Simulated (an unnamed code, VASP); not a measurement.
Ge2TeO3: VASP beside the unnamed code

```
Ge Te O
1.0
     6.37741    0.00000    0.00000
    -3.18871    5.52300    0.00000
     0.00000    0.00000    2.94420
Ge Te O
2 1 3
Direct
  0.33333 0.66667 0.00000
  0.66667 0.33333 0.00000
  0.00000 0.00000 0.50000
  0.50000 0.00000 0.00000
  0.00000 0.50000 0.00000
  0.50000 0.50000 0.00000
```

Alike in both runs: task relaxation of cell and atoms; functional PBE; k mesh 6 × 6 × 12; occupations gaussian, width 0.1 eV; no spin polarisation.

|  | VASP | unnamed code |
| --- | --- | --- |
| version | VASP 6.6.1 | unnamed code |
| potentials or method | VASP PAW PBE potentials, release 64 (Ge_d, Te, O) | scalar-relativistic, plane waves, PAW |
| plane-wave cutoff (eV) | 600 | 420 |
| valence electrons in the cell | 52 | 62 |

|  | VASP | unnamed code | unnamed code less VASP |
| --- | --- | --- | --- |
| gap on the k mesh at the Fermi level, each at its own relaxed structure (eV) | none | none | - |
| relaxed volume (Å³/atom) | 17.59 | 17.67 | +0.074 |
| relaxed length of the cell vector where the two differ most in proportion (Å) | 3.000 | 3.011 | +0.0105 |

A gap of «none» marks a metal or a gap that the smearing closes. VASP's potentials hold 52 valence electrons a cell and the unnamed code's 62, so a difference there can come from the potentials and not from the codes.

Neither program's run includes spin-orbit coupling.

How long it took:

- unnamed code: 61 s of wall time on 1 thread of an Intel Xeon Platinum 8488C (Sapphire Rapids), started by `dft run input.yaml --threads 1 --pin off --max-ram 2560MiB --backend cpu --events-out ev --progress --plain --runs-dir out`.

Each run was timed once on a host shared with other jobs, which can slow it. The unnamed code's time covers its whole relaxation, of 6 steps. The unnamed code was a development build.
